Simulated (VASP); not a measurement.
# NaSi2P3 (P-3m1) in VASP: relaxation of cell and atoms with PBE

Aim: the relaxation of cell and atoms of NaSi2P3 with PBE.

Program: VASP 6.6.1. These are calculated values, not measurements. Logs are shortened: lines on timing, memory, paths and dates and some standing lists are left out, and cuts for length are marked.

## Step 1: The cell of the first run

It takes space group P-3m1 (No. 164, trigonal). The conventional cell has a = 3.765 Å, b = 3.765 Å, c = 9.213 Å, α = 90.00°, β = 90.00°, γ = 120.00°. Na (site symmetry -3m) has 6 P at 2.68 Å within 3.5 Å. Si (site symmetry 3m) has 6 P at 2.62 to 2.69 Å within 3.5 Å. P (site symmetry 3m) has 3 Si at 2.62 Å and 3 Na at 2.68 Å within 3.5 Å. Within 3.5 Å of P (site symmetry -3m) lie 6 Si at 2.69 Å.

The cell was generated, and may not be a known phase.

## Step 2: Relaxation of cell and atoms, PBE

Input file INCAR:

```
ALGO = Normal ; EDIFF = 1E-7
EDIFFG = -0.08 ; ENCUT = 500
GGA = PE ; GGA_COMPAT = F
IBRION = 2 ; ISIF = 3
ISMEAR = 0 ; LASPH = T
LCHARG = F ; LREAL = F
LWAVE = F ; NELM = 120
NELMIN = 4 ; NSW = 36
PREC = Accurate ; SIGMA = 0.2
```

Input file KPOINTS:

```
k-points
0
Gamma
  5 5 2
```

Input file POSCAR:

```
NaSi2P3
1.0
    3.7651781400      0.0000000000      0.0000000000
   -1.8825890700      3.2607399200      0.0000000000
    0.0000000000      0.0000000000      9.2130443600
Na Si P
1 2 3
Direct
    0.0000000000      0.0000000000      0.0000000000
    0.3333333300      0.6666666700      0.6710991300
    0.6666666700      0.3333333300      0.3289008700
    0.3333333300      0.6666666700      0.1707497400
    0.6666666700      0.3333333300      0.8292502600
    0.0000000000      0.0000000000      0.5000000000
```

Potentials or basis: VASP PAW PBE potentials, release 64 (Na_pv, Si, P).

The run is started by

```console
cat potpaw_PBE.64/Na_pv/POTCAR potpaw_PBE.64/Si/POTCAR potpaw_PBE.64/P/POTCAR > POTCAR
mpirun -np 1 vasp_std > vasp.out
```

OUTCAR:

```text
EDIFF = 1E-7
   EDIFFG = -0.08
   ENCUT = 500
   GGA = PE
   IBRION = 2
   ISIF = 3
   ISMEAR = 0
   LASPH = T
   LREAL = F
   NELM = 120
   NELMIN = 4
   NSW = 36
   PREC = Accurate

 ion  position               nearest neighbor table
   1  0.000  0.000  0.000-   4 2.68   5 2.68   5 2.68   4 2.68   5 2.68   4 2.68
   2  0.333  0.667  0.671-   5 2.62   5 2.62   5 2.62   6 2.69   6 2.69   6 2.69
   3  0.667  0.333  0.329-   4 2.62   4 2.62   4 2.62   6 2.69   6 2.69   6 2.69
   4  0.333  0.667  0.171-   3 2.62   3 2.62   3 2.62   1 2.68   1 2.68   1 2.68
   5  0.667  0.333  0.829-   2 2.62   2 2.62   2 2.62   1 2.68   1 2.68   1 2.68
   6  0.000  0.000  0.500-   2 2.69   3 2.69   3 2.69   2 2.69   3 2.69   2 2.69

  LATTYP: Found a hexagonal cell.
 ALAT       =     3.7651781400
 C/A-ratio  =     2.4469079596

  Lattice vectors:

 A1 = (   3.7651781400,   0.0000000000,   0.0000000000)
 A2 = (  -1.8825890700,   3.2607399200,   0.0000000000)
 A3 = (   0.0000000000,   0.0000000000,   9.2130443600)

Analysis of symmetry for initial positions (statically):
=====================================================================
 Subroutine PRICEL returns:
 Original cell was already a primitive cell.

 Routine SETGRP: Setting up the symmetry group for a
 hexagonal supercell.

 Subroutine GETGRP returns: Found 12 space group operations
 (whereof 12 operations were pure point group operations)
 out of a pool of 24 trial point group operations.

The static configuration has the point symmetry D_3d.

Analysis of symmetry for dynamics (positions and initial velocities):
=====================================================================
 Subroutine PRICEL returns:
 Original cell was already a primitive cell.

 Routine SETGRP: Setting up the symmetry group for a
 hexagonal supercell.

 Subroutine GETGRP returns: Found 12 space group operations
 (whereof 12 operations were pure point group operations)
 out of a pool of 24 trial point group operations.

The dynamic configuration has the point symmetry D_3d.

 Subroutine INISYM returns: Found 12 space group operations
 (whereof 12 operations are pure point group operations),
 and found     1 'primitive' translations

----------------------------------------------------------------------------------------

                                     Primitive cell

  volume of cell :     113.1110

  direct lattice vectors                    reciprocal lattice vectors
     3.765178140  0.000000000  0.000000000     0.265591683  0.153339430  0.000000000
    -1.882589070  3.260739920  0.000000000     0.000000000  0.306678860  0.000000000
     0.000000000  0.000000000  9.213044360     0.000000000  0.000000000  0.108541755

  length of vectors
     3.765178140  3.765178141  9.213044360     0.306678860  0.306678860  0.108541755

  position of ions in fractional coordinates (direct lattice)
     0.000000000  0.000000000  0.000000000
     0.333333330  0.666666670  0.671099130
     0.666666670  0.333333330  0.328900870
     0.333333330  0.666666670  0.170749740
     0.666666670  0.333333330  0.829250260
     0.000000000  0.000000000  0.500000000

  ion indices of the primitive-cell ions
   primitive index   ion index
                 1           1
                 2           2
                 3           3
                 4           4
                 5           5
                 6           6

----------------------------------------------------------------------------------------

 KPOINTS: k-points

Automatic generation of k-mesh.
 Grid dimensions read from file:
 generate k-points for:    5    5    2

 Generating k-lattice:

  Cartesian coordinates                     Fractional coordinates (reciprocal lattice)
     0.053118337  0.030667886  0.000000000     0.200000000  0.000000000  0.000000000
     0.000000000  0.061335772  0.000000000     0.000000000  0.200000000  0.000000000
     0.000000000  0.000000000  0.054270877     0.000000000  0.000000000  0.500000000

  Length of vectors
     0.061335772  0.061335772  0.054270877

  Shift w.r.t. Gamma in fractional coordinates (k-lattice)
     0.000000000  0.000000000  0.000000000

 Subroutine IBZKPT returns following result:
 ===========================================

 Found     10 irreducible k-points:

 Following reciprocal coordinates:
            Coordinates               Weight
  0.000000  0.000000  0.000000      1.000000
  0.200000  0.000000  0.000000      6.000000
  0.400000  0.000000  0.000000      6.000000
  0.200000  0.200000  0.000000      6.000000
  0.400000  0.200000  0.000000      6.000000
  0.000000  0.000000  0.500000      1.000000
  0.200000  0.000000  0.500000      6.000000
  0.400000  0.000000  0.500000      6.000000
  0.200000  0.200000  0.500000      6.000000
  0.400000  0.200000  0.500000      6.000000
   k-points           NKPTS =     10   k-points in BZ     NKDIM =     10   number of bands    NBANDS=     19
   number of dos      NEDOS =    301   number of ions     NIONS =      6
   total plane-waves  NPLWV =  54880
   dimension x,y,z NGX =    28 NGY =   28 NGZ =   70
   dimension x,y,z NGXF=    56 NGYF=   56 NGZF=  140
   ions per type =               1   2   3
   NGX,Y,Z   is equivalent  to a cutoff of  12.36, 12.36, 12.63 a.u.
   NGXF,Y,Z  is equivalent  to a cutoff of  24.73, 24.73, 25.26 a.u.
 SYSTEM =  unknown system
   PREC   = accura    normal or accurate (medium, high low for compatibility)
   ISTART =      0    job   : 0-new  1-cont  2-samecut
   ICHARG =      2    charge: 1-file 2-atom 10-const
   ISPIN  =      1    spin polarized calculation?
   LNONCOLLINEAR =      F non collinear calculations
   LSORBIT =      F    spin-orbit coupling
   LASPH  =      T    aspherical Exc in radial PAW
   ENCUT  =  500.0 eV  36.75 Ry    6.06 a.u.   6.86  6.86 16.80*2*pi/ulx,y,z
   NELM   =    120;   NELMIN=  4; NELMDL= -5     # of ELM steps
   EDIFF  = 0.1E-06   stopping-criterion for ELM
   LREAL  =      F    real-space projection
   EDIFFG = -.8E-01   stopping-criterion for IOM
   NSW    =     36    number of steps for IOM
   IBRION =      2    ionic relax: 0-MD 1-quasi-New 2-CG
   NFREE  =      1    steps in history (QN), initial steepest desc. (CG)
   ISIF   =      3    stress and relaxation
   ISYM   =      2    0-nonsym 1-usesym 2-fastsym
   POTIM  = 0.5000    time-step for ionic-motion
   TEBEG  =    0.0;   TEEND  =   0.0 temperature during run
   PSTRESS=    0.0 pullay stress
   NELECT =      30.0000    total number of electrons
   NUPDOWN=      -1.0000    fix difference up-down
   EMIN   =  10.00;   EMAX   =-10.00  energy-range for DOS
   EFERMI =   0.00;   METHOD = LEGACY
   ISMEAR =     0;   SIGMA  =   0.20  broadening in eV -4-tet -1-fermi 0-gaus
   EFERMI_NEDOS =   21; number of points for ismear=-14 and -15
   IALGO  =     38    algorithm
   IMIX   =      4    mixing-type and parameters
     AMIX     =   0.40;   BMIX     =  1.00
     AMIX_MAG =   1.60;   BMIX_MAG =  1.00
  volume/ion in A,a.u.               =      18.85       127.22
  Fermi-wavevector in a.u.,A,eV,Ry     =   1.051833  1.987677 15.052854  1.106354
  Thomas-Fermi vector in A             =   2.186892
   LORBIT       =      0    0 simple, 1 ext, 2 COOP (PROOUT), +10 PAW based schemes
   GGA     = PE    functional components
   LHFCALC =     F    Hartree Fock is set to
   AEXX    =    0.0000 exact exchange contribution
   IVDW    =     0    specifies the selected vdW correction
   LEPSILON=     F    determine dielectric tensor
   LRPA    =     F    only Hartree local field effects (RPA)
 conjugate gradient relaxation of ions
 non-spin polarized calculation
 Gauss-broadening in eV      SIGMA  =   0.20
  energy-cutoff  :      500.00
  volume of cell :      113.11
 maximum number of plane-waves:      2886
 NGX is ok and might be reduce to    28
   NGX = 13   NGY = 13   NGZ = 33

--------------------------------------- Ionic step        1  -------------------------------------------

 number of electron      30.0000001 magnetization

 Free energy of the ion-electron system (eV)
  ---------------------------------------------------
  ext. energy  EPLUGINS =         0.00000000
  ---------------------------------------------------
  free energy    TOTEN  =       -27.08990689 eV

  energy without entropy =      -27.01472521  energy(sigma->0) =      -27.05231605

------------------------ aborting loop because EDIFF is reached ----------------------------------------

  FORCE on cell =-STRESS in cart. coord.  units (eV):
  Direction    XX          YY          ZZ          XY          YZ          ZX
  --------------------------------------------------------------------------------------
  -------------------------------------------------------------------------------------
  Total       -6.5556267     -6.5556267     -5.6436540      0.0000000      0.0000000      0.0000000
  in kB      -92.8581331    -92.8581332    -79.9403616      0.0000000      0.0000000      0.0000000
  external PRESSURE =     -88.5522093 kB  Pullay stress =       0.0000000 kB
[... 101 lines left out ...]
  FREE ENERGIE OF THE ION-ELECTRON SYSTEM (eV)
  ---------------------------------------------------
  free  energy   TOTEN  =       -28.3795826209 eV

  energy  without entropy=      -28.3282487785  energy(sigma->0) =      -28.35391570

 E-fermi :   6.5387     XC(G=0): -10.0011

 val. band max:        6.3455275899   @ k =   0.2000   0.2000   0.0000
 cond. band min:       6.7347394106   @ k =   0.2000   0.0000   0.0000
 fundamental gap:      0.3892118207
 Fermi energy:         6.5387094633

 k-point     1 :       0.0000    0.0000    0.0000
  band No.  band energies     occupation
      1     -17.6044      2.00000
      2     -17.5894      2.00000
      3     -17.5894      2.00000
      4      -7.7587      2.00000
      5      -6.6915      2.00000
      6      -4.5777      2.00000
[... 11 lines left out ...]
     18       9.2658      0.00000
     19       9.7386      0.00000
[... 181 lines left out ...]
      3     -17.5912      2.00000
      4      -4.1212      2.00000
      5      -3.9675      2.00000
      6      -3.6110      2.00000
[... 11 lines left out ...]
     18       9.8460      0.00000
     19       9.8844      0.00000

[... ionic steps 4 to 10 ...]

--------------------------------------- Ionic step       11  -------------------------------------------

 number of electron      30.0000009 magnetization

------------------------ aborting loop because EDIFF is reached ----------------------------------------

  FORCE on cell =-STRESS in cart. coord.  units (eV):
  Direction    XX          YY          ZZ          XY          YZ          ZX
  --------------------------------------------------------------------------------------
  -------------------------------------------------------------------------------------
  Total        0.4499504      0.4499504      0.1022339      0.0000000     -0.0000000      0.0000000
  in kB        6.9539507      6.9539508      1.5800182      0.0000000     -0.0000000      0.0000000
  external PRESSURE =       5.1626399 kB  Pullay stress =       0.0000000 kB
[... 65 lines left out ...]
  energy  without entropy=      -29.1867332052  energy(sigma->0) =      -29.19761757

--------------------------------------- Ionic step       13  -------------------------------------------

 number of electron      30.0000012 magnetization

 Free energy of the ion-electron system (eV)
  ---------------------------------------------------
  ext. energy  EPLUGINS =         0.00000000
  ---------------------------------------------------
  free energy    TOTEN  =       -29.20886305 eV

  energy without entropy =      -29.18574611  energy(sigma->0) =      -29.19730458

 E-fermi :   6.3917     XC(G=0):  -9.9482

 val. band max:        6.2374515337   @ k =   0.2000   0.2000   0.0000
 cond. band min:       6.5692863541   @ k =   0.2000   0.0000   0.0000
 fundamental gap:      0.3318348204
 Fermi energy:         6.3917018496

 k-point     1 :       0.0000    0.0000    0.0000
  band No.  band energies     occupation
      1     -17.7329      2.00000
      2     -17.7204      2.00000
      3     -17.7204      2.00000
      4      -7.8071      2.00000
      5      -6.7120      2.00000
      6      -4.6304      2.00000
[... 11 lines left out ...]
     18       9.0813      0.00000
     19       9.4874      0.00000
[... 229 lines left out ...]
  FREE ENERGIE OF THE ION-ELECTRON SYSTEM (eV)
  ---------------------------------------------------
  free  energy   TOTEN  =       -29.2088630458 eV

  energy  without entropy=      -29.1857461065  energy(sigma->0) =      -29.19730458

 reached required accuracy - stopping structural energy minimisation
```

It took 3.1 min on 1 thread of Intel Xeon (Emerald Rapids), shared host; peak memory 0.23 GiB.

Results:

```yaml
Free_energy: -29.2089 eV
Relaxed_volume: 17.42 Å³/atom
Relaxed_cell: a = 3.493 Å, b = 3.493 Å, c = 9.890 Å, α = 90.00°, β = 90.00°, γ = 120.00°
Space_group_after_relaxing_to_0.1_Å: P-3m1 (No. 164)
Energy_gained_by_relaxing: 353.2 meV/atom
Ionic_steps: 13
Pressure_after_relaxing: -0.1 GPa
Largest_force_after_relaxing: 0.069 eV/Å
Band_gap_on_the_k_mesh: zero (bands 15 and 16 overlap by 0.49 eV)
```

Forces on the atoms (eV/Å):
```
Na   0.000  0.000  0.000
Si   0.000  0.000 -0.069
Si   0.000  0.000  0.069
P    0.000  0.000  0.052
P    0.000  0.000 -0.052
P    0.000  0.000  0.000
```

Stress tensor (GPa, compression positive):
```
-0.34  0.00  0.00
 0.00 -0.34  0.00
 0.00  0.00  0.30
```

Step by step:
| step | energy change (eV) | largest force (eV/Å) | pressure (GPa) | volume (Å³) |
| --- | --- | --- | --- | --- |
| 1 | 0.0000 | 3.0112 | -8.86 | 113.11 |
| 2 | -1.2682 | 1.8193 | 2.18 | 96.90 |
| 3 | -1.2897 | 1.4781 | 4.85 | 94.72 |
| 4 | -1.6347 | 0.9183 | 3.40 | 97.83 |
| 5 | -1.7230 | 1.4623 | 2.81 | 100.44 |
| 6 | -1.9735 | 0.5052 | -2.96 | 107.48 |
| 7 | -1.9766 | 0.4027 | -3.52 | 108.31 |
| 8 | -2.1030 | 0.3544 | -0.79 | 104.88 |
| 9 | -2.1030 | 0.3536 | -0.80 | 104.89 |
| 10 | -2.1129 | 0.1978 | 1.02 | 103.23 |
| 11 | -2.1144 | 0.1420 | 0.52 | 103.67 |
| 12 | -2.1186 | 0.0904 | 0.05 | 104.28 |
| 13 | -2.1190 | 0.0691 | -0.13 | 104.53 |

Final structure:
```
Na Si P
1.0
     3.49341    0.00000    0.00000
    -1.74671    3.02538    0.00000
     0.00000    0.00000    9.88995
Na Si P
1 2 3
Direct
  0.00000 0.00000 0.00000
  0.33333 0.66667 0.65933
  0.66667 0.33333 0.34067
  0.33333 0.66667 0.22193
  0.66667 0.33333 0.77807
  0.00000 0.00000 0.50000
```

Caveat: the k points lie up to 0.42 Å⁻¹ apart in the final cell; semilocal functionals underestimate gaps, and a narrow one can read as zero; the relaxation stopped at a loose force limit of 0.08 eV/Å, so its end isn't a converged minimum.

The gap in the log of VASP goes by the Fermi energy; the results here count the filled bands.